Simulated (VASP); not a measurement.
Input of a VASP 6.6.1 run:

INCAR

```
SYSTEM = NbTeS
PREC = Accurate
ENCUT = 400
EDIFF = 1E-6
ISMEAR = 0
SIGMA = 0.1
LREAL = .FALSE.
LASPH = .TRUE.
NELM = 120
ALGO = Normal
ISIF = 2
LWAVE = .FALSE.
LCHARG = .FALSE.
LDIPOL = .TRUE.
IDIPOL = 3
DIPOL = 0.5 0.5 0.500
GGA = PE
IVDW = 12
NBANDS = 20
GGA_COMPAT = .FALSE.
NELMDL = -8
```

KPOINTS

```
Automatic mesh
0
G
  15 15 1
  0 0 0
```

Contents of POSCAR:

```
NbTeS
1.0
    3.5330000000      0.0000000000      0.0000000000
   -1.7665000000      3.0596677516      0.0000000000
    0.0000000000      0.0000000000     32.0000000000
Nb S Te
1 1 1
Direct
    0.0000000000      0.0000000000      0.5058493246
    0.3333333333      0.6666666667      0.5509619437
    0.6666666667      0.3333333333      0.4433369437
```

Potentials or basis: VASP PAW PBE potentials, release 64 (Nb_sv, S, Te).

Run with:

```console
$ cat potpaw_PBE.64/Nb_sv/POTCAR potpaw_PBE.64/S/POTCAR potpaw_PBE.64/Te/POTCAR > POTCAR
$ mpirun -np 1 vasp_std > vasp.out
```

Predict the band gap on the k mesh.

zero (an odd number of electrons rules out a gap without spin polarisation).

What does it give for the dispersion energy per atom?

-0.336 eV.

Forces on the atoms (eV/Å):
```
Nb   0.000  0.000 -0.001
S    0.000  0.000 -0.569
Te   0.000  0.000  0.570
```

Caveat: spin-orbit coupling is left out, which moves the levels of the heavy elements; an odd number of electrons without spin polarisation forces a metal; a magnetic or distorted state may lie lower.

Time and hardware: the PBE+D3(BJ) single point behind this (3 atoms in its input) took 4 min on one MPI rank of Intel Xeon 8481C. The host was shared with other jobs, which can slow a run.
